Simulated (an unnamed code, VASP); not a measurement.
**Two plane-wave programs on CsH**

```xyz
2
Lattice="0.0000 3.4253 3.4253 3.4253 0.0000 3.4253 3.4253 3.4253 0.0000" Properties=species:S:1:pos:R:3 pbc="T T T"
Cs    0.0000    0.0000    0.0000
H     1.7126    1.7126    1.7126
```

Change from the starting cell: hydrostatic strain -2.0%.

Alike in both runs: task single point; functional HSE06; k mesh 4 × 4 × 4; no spin polarisation.

|  | VASP | unnamed code |
| --- | --- | --- |
| version | VASP 6.6.1 | unnamed code |
| potentials or method | VASP PAW PBE potentials, release 64 (Cs_sv, H) | plane waves, PAW |
| plane-wave cutoff (eV) | 520 | 420 |
| occupations | gaussian, width 0.01 eV | fixed |
| valence electrons in the cell | 10 | 10 |

```tsv
	VASP	unnamed code	unnamed code less VASP
gap on the k mesh at the Fermi level (eV)	3.75	3.75	+0.001
pressure (GPa)	0.4	0.4	+0.01
```

The unnamed code's warnings: stress exchange threshold loose, stress scf threshold loose.

Spin-orbit coupling is off throughout.

Cost of the runs:

- unnamed code: 28 s of wall time on 2 threads of an Intel Xeon Platinum 8375C (Ice Lake), started by `dft run input.yaml --threads 2 --pin off --max-ram 2211MiB --backend cpu --events-out ev --progress --plain --runs-dir out`.

Each time is that of a single run on a shared host, so it is rough. A time includes anything else that the run computed. The unnamed code was a development build.
